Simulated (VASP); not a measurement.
A run of VASP 6.6.1 is set up as follows.

The input INCAR:

```
SYSTEM = MnHg
ALGO = Normal
EDIFF = 1E-6
ENCUT = 520
GGA = PE
ISIF = 2
ISMEAR = -1
LASPH = .TRUE.
LCHARG = .FALSE.
LREAL = .FALSE.
LWAVE = .FALSE.
NBANDS = 20
NELM = 80
PREC = Accurate
SIGMA = 0.1
```

KPOINTS

```
k-points
0
G
  10 10 10
  0 0 0
```

POSCAR

```
MnHg
1.0
    3.3693539228      0.0000000000      0.0000000000
    0.0000000000      3.3693539228      0.0000000000
    0.0000000000      0.0000000000      3.3693539228
Mn Hg
1 1
Direct
    0.5000000000      0.5000000000      0.5000000000
    0.0000000000      0.0000000000      0.0000000000
```

Potentials or basis: VASP PAW PBE potentials, release 64 (Mn_pv, Hg).

Run with:

```bash
$ cat potpaw_PBE.64/Mn_pv/POTCAR potpaw_PBE.64/Hg/POTCAR > POTCAR
$ mpirun -np 1 vasp_std > vasp.out
```

Task: Estimate the pressure.

Result: -16.2 GPa.

Task: What does it give for the band gap on the k mesh?

Result: Zero (an odd number of electrons rules out a gap without spin polarisation).

Caveat: the cell stands under tension; spin-orbit coupling is left out, which moves the levels of the heavy elements; the run has no spin polarisation. Spin polarisation is off, so any magnetic state and its effect on volume and gap are missing.

Cost: the PBE single point behind this (2 atoms in its input) took 57 s (wall time) on one MPI rank of Intel Xeon 8259CL. The host was shared with other jobs, which can slow a run.
